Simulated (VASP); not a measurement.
# Ti (Im-3m) in VASP: settings compared, part 2 of 2

VASP 6.6.1. Earlier steps stand in the parts before.

## 4. Vibrations by perturbation theory, LDA

Input file INCAR:

```
PREC = Accurate ; ENCUT = 520
EDIFF = 1E-8 ; ISMEAR = -1
SIGMA = 0.05 ; LREAL = F
LASPH = T ; NELM = 60
ALGO = Fast ; ISIF = 2
LWAVE = F ; LCHARG = T
GGA = CA ; NBANDS = 12
IBRION = 8 ; NSW = 1
```

Input file KPOINTS:

```
regular mesh
0
Gamma
  8 8 8
```

Input file POSCAR:

```
Ti
1.0
   -1.6410000000      1.6410000000      1.6410000000
    1.6410000000     -1.6410000000      1.6410000000
    1.6410000000      1.6410000000     -1.6410000000
Ti
1
Direct
    0.0000000000      0.0000000000      0.0000000000
```

Potentials or basis: VASP PAW LDA potentials, release 64 (Ti_sv).

The run is started by

```sh
cat potpaw_LDA.64/Ti_sv/POTCAR > POTCAR
mpirun -np 1 vasp_std > vasp.out
```

OUTCAR:

```text
PREC = Accurate
   ENCUT = 520
   EDIFF = 1E-8
   ISMEAR = -1
   LREAL = F
   LASPH = T
   NELM = 60
   ISIF = 2
   GGA = CA
   IBRION = 8
   NSW = 1

 ion  position               nearest neighbor table
   1  0.000  0.000  0.000-

  LATTYP: Found a body centered cubic cell.
 ALAT       =     3.2820000000

  Lattice vectors:

 A1 = (  -1.6410000000,   1.6410000000,   1.6410000000)
 A2 = (   1.6410000000,  -1.6410000000,   1.6410000000)
 A3 = (   1.6410000000,   1.6410000000,  -1.6410000000)

Analysis of symmetry for initial positions (statically):
=====================================================================
 Subroutine PRICEL returns:
 Original cell was already a primitive cell.

 Routine SETGRP: Setting up the symmetry group for a
 body centered cubic supercell.

 Subroutine GETGRP returns: Found 48 space group operations
[... 9 lines left out ...]

 Routine SETGRP: Setting up the symmetry group for a
 body centered cubic supercell.

 Subroutine GETGRP returns: Found 48 space group operations
[... 11 lines left out ...]
                                     Primitive cell

  volume of cell :      17.6761

  direct lattice vectors                    reciprocal lattice vectors
    -1.641000000  1.641000000  1.641000000     0.000000000  0.304692261  0.304692261
     1.641000000 -1.641000000  1.641000000     0.304692261  0.000000000  0.304692261
     1.641000000  1.641000000 -1.641000000     0.304692261  0.304692261  0.000000000

  length of vectors
     2.842295375  2.842295375  2.842295375     0.430899928  0.430899928  0.430899928

  position of ions in fractional coordinates (direct lattice)
     0.000000000  0.000000000  0.000000000

  ion indices of the primitive-cell ions
   primitive index   ion index
                 1           1

----------------------------------------------------------------------------------------

 KPOINTS: regular mesh

Automatic generation of k-mesh.
 Grid dimensions read from file:
 generate k-points for:    8    8    8

 Generating k-lattice:

  Cartesian coordinates                     Fractional coordinates (reciprocal lattice)
     0.000000000  0.038086533  0.038086533     0.125000000  0.000000000  0.000000000
     0.038086533  0.000000000  0.038086533     0.000000000  0.125000000  0.000000000
     0.038086533  0.038086533  0.000000000     0.000000000  0.000000000  0.125000000

  Length of vectors
     0.053862491  0.053862491  0.053862491

  Shift w.r.t. Gamma in fractional coordinates (k-lattice)
     0.000000000  0.000000000  0.000000000

 Subroutine IBZKPT returns following result:
 ===========================================

 Found     29 irreducible k-points:

 Following reciprocal coordinates:
            Coordinates               Weight
  0.000000  0.000000  0.000000      1.000000
[... 83 lines left out ...]
 number of electron      12.0000001 magnetization

 Free energy of the ion-electron system (eV)
  ---------------------------------------------------
  ext. energy  EPLUGINS =         0.00000000
  ---------------------------------------------------
  free energy    TOTEN  =        -8.40535138 eV

  energy without entropy =       -8.38619888  energy(sigma->0) =       -8.39577513

 E-fermi :   7.6594     XC(G=0): -11.6960

 val. band max:        7.6263285406   @ k =   0.2500   0.2500   0.0000
 cond. band min:       7.6687223967   @ k =  -0.3750   0.3750   0.1250
 fundamental gap:      0.0423938561
 Fermi energy:         7.6594397627

 k-point     1 :       0.0000    0.0000    0.0000
  band No.  band energies     occupation
      1     -48.1990      2.00000
      2     -24.4454      2.00000
      3     -24.4454      2.00000
      4     -24.4454      2.00000
      5       1.8271      2.00000
      6       8.5975      0.00000
      7       8.5975      0.00000
      8       8.5975      0.00000
      9      10.3343      0.00000
     10      10.3343      0.00000
     11      25.0353      0.00000
     12      25.0353      0.00000
[... 331 lines left out ...]
 k-point    24 :      -0.3750    0.3750    0.2500
  band No.  band energies     occupation
      1     -48.0404      2.00000
      2     -24.9310      2.00000
      3     -24.7444      2.00000
      4     -24.6842      2.00000
      5       5.9657      2.00000
      6       6.8783      2.00000
      7       8.9242      0.00000
      8       9.4095      0.00000
      9      10.9776      0.00000
     10      12.0294      0.00000
     11      18.6721      0.00000
     12      20.4734      0.00000

 [... further k-points ...]
[... 5 lines left out ...]
  --------------------------------------------------------------------------------------
  -------------------------------------------------------------------------------------
  Total       -1.2071162     -1.2071162     -1.2071162      0.0000000      0.0000000      0.0000000
  in kB     -109.4142618   -109.4142618   -109.4142618      0.0000000      0.0000000      0.0000000
  external PRESSURE =    -109.4142618 kB  Pullay stress =       0.0000000 kB

 VOLUME and BASIS-vectors are now :
 -----------------------------------------------------------------------------
  energy-cutoff  :      520.00
  volume of cell :       17.68
      direct lattice vectors                 reciprocal lattice vectors
    -1.641000000  1.641000000  1.641000000     0.000000000  0.304692261  0.304692261
     1.641000000 -1.641000000  1.641000000     0.304692261  0.000000000  0.304692261
     1.641000000  1.641000000 -1.641000000     0.304692261  0.304692261  0.000000000

 POSITION                                       TOTAL-FORCE (eV/Angst)
 -----------------------------------------------------------------------------------
      0.00000      0.00000      0.00000         0.000000     -0.000000     -0.000000
 -----------------------------------------------------------------------------------
    total drift:                                0.000000      0.000000     -0.000000

  FREE ENERGIE OF THE ION-ELECTRON SYSTEM (eV)
  ---------------------------------------------------
  free  energy   TOTEN  =        -8.4053513849 eV

  energy  without entropy=       -8.3861988844  energy(sigma->0) =       -8.39577513

[... ionic steps 2 to 3 ...]

--------------------------------------- Ionic step        4  -------------------------------------------

 Free energy of the ion-electron system (eV)
  ---------------------------------------------------
  ---------------------------------------------------
  free energy    TOTEN  =        -0.53780442 eV

  energy without entropy =       -0.53780442

------------------------ aborting loop because EDIFF is reached ----------------------------------------

 INTERNAL STRAIN TENSOR  FOR ION    1  DIRECTION 1   (eV/Angst):
 -----------------------------------------------------------------------------
     0.05006 -0.00000  0.00000
    -0.00000  0.01367  0.00000
    -0.00000  0.00000  0.01367

 INTERNAL STRAIN TENSOR FOR ION    1 for displacements in x,y,z  (eV/Angst):
          X           Y           Z          XY          YZ          ZX
  --------------------------------------------------------------------------------
  x     0.00000     0.00000     0.00000     0.00000     0.00000     0.00000
  y     0.00000     0.00000     0.00000     0.00000     0.00000     0.00000
  z     0.00000     0.00000     0.00000     0.00000     0.00000     0.00000

 SECOND DERIVATIVES (NOT SYMMETRIZED)
 ------------------------------------
               1X          1Y          1Z
  1X    -0.016324    0.000000    0.000000
  1Y     0.000000   -0.016324    0.000000
  1Z     0.000000    0.000000   -0.016324

 Eigenvectors and eigenvalues of the dynamical matrix
 ----------------------------------------------------

   1 f  =    0.288664 THz     1.813731 2PiTHz    9.628803 cm-1     1.193819 meV
             X         Y         Z           dx          dy          dz
      0.000000  0.000000  0.000000     1.000000    0.000000    0.000000

   2 f  =    0.288664 THz     1.813731 2PiTHz    9.628803 cm-1     1.193819 meV
             X         Y         Z           dx          dy          dz
      0.000000  0.000000  0.000000     0.000000    1.000000    0.000000

   3 f  =    0.288664 THz     1.813731 2PiTHz    9.628803 cm-1     1.193819 meV
             X         Y         Z           dx          dy          dz
      0.000000  0.000000  0.000000     0.000000    0.000000    1.000000

--------------------------------------------------------------------------------------------------------

 ELASTIC MODULI CONTR FROM IONIC RELAXATION (kBar)
 Direction    XX          YY          ZZ          XY          YZ          ZX
 --------------------------------------------------------------------------------
 XX           0.0000      0.0000      0.0000      0.0000      0.0000      0.0000
 YY           0.0000      0.0000      0.0000      0.0000      0.0000      0.0000
 ZZ           0.0000      0.0000      0.0000      0.0000      0.0000      0.0000
 XY           0.0000      0.0000      0.0000      0.0000      0.0000      0.0000
 YZ           0.0000      0.0000      0.0000      0.0000      0.0000      0.0000
 ZX           0.0000      0.0000      0.0000      0.0000      0.0000      0.0000
 --------------------------------------------------------------------------------
```

OSZICAR:

```text
N       E                     dE             d eps       ncg     rms          rms(c)
DAV:   1     0.893629573548E+02    0.89363E+02   -0.63573E+03   696   0.119E+03
DAV:   2    -0.481496092242E+01   -0.94178E+02   -0.91756E+02   712   0.306E+02
DAV:   3    -0.940046089822E+01   -0.45855E+01   -0.45356E+01   948   0.674E+01
DAV:   4    -0.949602029040E+01   -0.95559E-01   -0.95487E-01   776   0.857E+00
[... 53 lines left out ...]
RMM:  12    -0.537802958230E+00   -0.55432E-06   -0.12222E-05  3183   0.200E-03    0.311E-05
RMM:  13    -0.537803523566E+00   -0.56534E-06   -0.11507E-05  3258   0.151E-03    0.259E-05
RMM:  14    -0.537803860714E+00   -0.33715E-06   -0.10664E-05  3282   0.126E-03    0.246E-05
RMM:  15    -0.537804077254E+00   -0.21654E-06   -0.85701E-06  3292   0.110E-03    0.239E-05
RMM:  16    -0.537804419183E+00   -0.34193E-06   -0.76457E-06  3264   0.992E-04    0.249E-05
 Linear response finished
```

Run time: 14 s. Hardware: 1 thread of Intel Xeon 6975P-C (Granite Rapids), shared host; peak memory 0.15 GiB.

## 5. Vibrations by perturbation theory, PBEsol

Input file INCAR:

```
SYSTEM = Ti
ALGO     = Normal         ! electronic algorithm
EDIFF    = 1E-8           ! SCF threshold, eV
ENCUT    = 520            ! plane-wave cutoff, eV
GGA      = PS             ! functional
IBRION   = 8              ! ionic algorithm
ISIF     = 2              ! what is computed and relaxed
ISMEAR   = -1             ! smearing method
LASPH    = .True.         ! aspherical terms in the spheres
LCHARG   = .True.         ! write CHGCAR
LREAL    = .False.        ! projectors in reciprocal space
LWAVE    = .False.        ! write WAVECAR
NBANDS   = 12             ! bands
NELM     = 100            ! most SCF steps
NSW      = 1              ! ionic steps
PREC     = Accurate       ! precision mode
SIGMA    = 0.05           ! smearing width, eV
```

Input file KPOINTS:

```
k-points
0
Gamma
  8 8 8
  0 0 0
```

POSCAR is that of step 4.

Potentials or basis: VASP PAW PBE potentials, release 64 (Ti_sv).

The run is started by

```sh
cat potpaw_PBE.64/Ti_sv/POTCAR > POTCAR
mpirun -np 1 vasp_std > vasp.out
```

OUTCAR:

```text
SYSTEM = Ti
   EDIFF = 1E-8
   ENCUT = 520
   GGA = PS
   IBRION = 8
   ISIF = 2
   ISMEAR = -1
   LASPH = .True.
   LREAL = .False.
   NELM = 100
   NSW = 1
   PREC = Accurate

 ion  position               nearest neighbor table
   1  0.000  0.000  0.000-

  LATTYP: Found a body centered cubic cell.
 ALAT       =     3.2820000000

  Lattice vectors:

 A1 = (  -1.6410000000,   1.6410000000,   1.6410000000)
[... 599 lines left out ...]
  x     0.00000     0.00000     0.00000     0.00000     0.00000     0.00000
  y     0.00000     0.00000     0.00000     0.00000     0.00000     0.00000
  z     0.00000     0.00000     0.00000     0.00000     0.00000     0.00000

 SECOND DERIVATIVES (NOT SYMMETRIZED)
 ------------------------------------
               1X          1Y          1Z
  1X    -0.018513    0.000000    0.000000
  1Y     0.000000   -0.018513    0.000000
  1Z     0.000000    0.000000   -0.018513

 Eigenvectors and eigenvalues of the dynamical matrix
 ----------------------------------------------------

   1 f  =    0.307407 THz     1.931495 2PiTHz   10.253995 cm-1     1.271333 meV
             X         Y         Z           dx          dy          dz
      0.000000  0.000000  0.000000     1.000000    0.000000    0.000000

   2 f  =    0.307407 THz     1.931495 2PiTHz   10.253995 cm-1     1.271333 meV
             X         Y         Z           dx          dy          dz
      0.000000  0.000000  0.000000     0.000000    1.000000    0.000000

   3 f  =    0.307407 THz     1.931495 2PiTHz   10.253995 cm-1     1.271333 meV
             X         Y         Z           dx          dy          dz
      0.000000  0.000000  0.000000     0.000000    0.000000    1.000000

--------------------------------------------------------------------------------------------------------

 ELASTIC MODULI CONTR FROM IONIC RELAXATION (kBar)
 Direction    XX          YY          ZZ          XY          YZ          ZX
 --------------------------------------------------------------------------------
 XX           0.0000      0.0000      0.0000      0.0000      0.0000      0.0000
 YY           0.0000      0.0000      0.0000      0.0000      0.0000      0.0000
 ZZ           0.0000      0.0000      0.0000      0.0000      0.0000      0.0000
 XY           0.0000      0.0000      0.0000      0.0000      0.0000      0.0000
 YZ           0.0000      0.0000      0.0000      0.0000      0.0000      0.0000
 ZX           0.0000      0.0000      0.0000      0.0000      0.0000      0.0000
 --------------------------------------------------------------------------------
```

It took 23 s on 1 thread of Intel Xeon 6975P-C (Granite Rapids), shared host; peak memory 0.16 GiB.

Caveat: the PAW data sets were made with another functional, which shifts forces and pressure a little.

## 6. Elastic constants, LDA

Input file INCAR:

```
PREC = Accurate
ENCUT = 600
EDIFF = 1E-8
ISMEAR = -1
SIGMA = 0.05
LREAL = F
LASPH = T
NELM = 60
ALGO = Normal
ISIF = 3
LWAVE = F
LCHARG = F
GGA = CA
IBRION = 6
NFREE = 2
POTIM = 0.015
NSW = 1
```

Input file KPOINTS:

```
Automatic mesh
0
Gamma
  8 8 8
```

POSCAR is that of step 5.

Potentials or basis: VASP PAW LDA potentials, release 64 (Ti_sv).

The run is started by

```sh
cat potpaw_LDA.64/Ti_sv/POTCAR > POTCAR
mpirun -np 1 vasp_std > vasp.out
```

Run time: 56 s. Hardware: 1 thread of Intel Xeon 6975P-C (Granite Rapids), shared host; peak memory 0.19 GiB.

The run converged. Its results:

| Item | Value |
| --- | --- |
| Elastic constants C11, C12, C44 | 68, 90, 45 GPa |
| Voigt bulk modulus | 83 GPa |

Elastic tensor in Voigt notation (GPa, in the Cartesian axes of the cell as first typed):
```
68 90 90  0  0  0
90 68 90  0  0  0
90 90 68  0  0  0
 0  0  0 45  0  0
 0  0  0  0 45  0
 0  0  0  0  0 45
```

Clamped-ion elastic tensor (GPa):
```
68 90 90  0  0  0
90 68 90  0  0  0
90 90 68  0  0  0
 0  0  0 45  0  0
 0  0  0  0 45  0
 0  0  0  0  0 45
```

On the elastic constants: the cell is under a tension of 10.9 GPa (a pressure of −10.9 GPa), the mean of the first three numbers on the first "in kB" line of OUTCAR. That line isn't among those quoted here. By the convention of its IBRION = 6 tables, VASP leaves the pressure out of the nine constants of the upper-left block (C11, C12, …, C33). The slopes of stress against strain, which give the moduli and decide stability, include it. So 10.9 GPa was taken from those nine, and the others, such as C44, are unchanged. That makes C11 68 GPa in place of 79, and the Voigt bulk modulus 83 GPa in place of 94.

Caveat: the cell is under stress, which shifts elastic constants; the elastic tensor has a negative eigenvalue, so either the cell is unstable as it stands or the mesh is too thin.
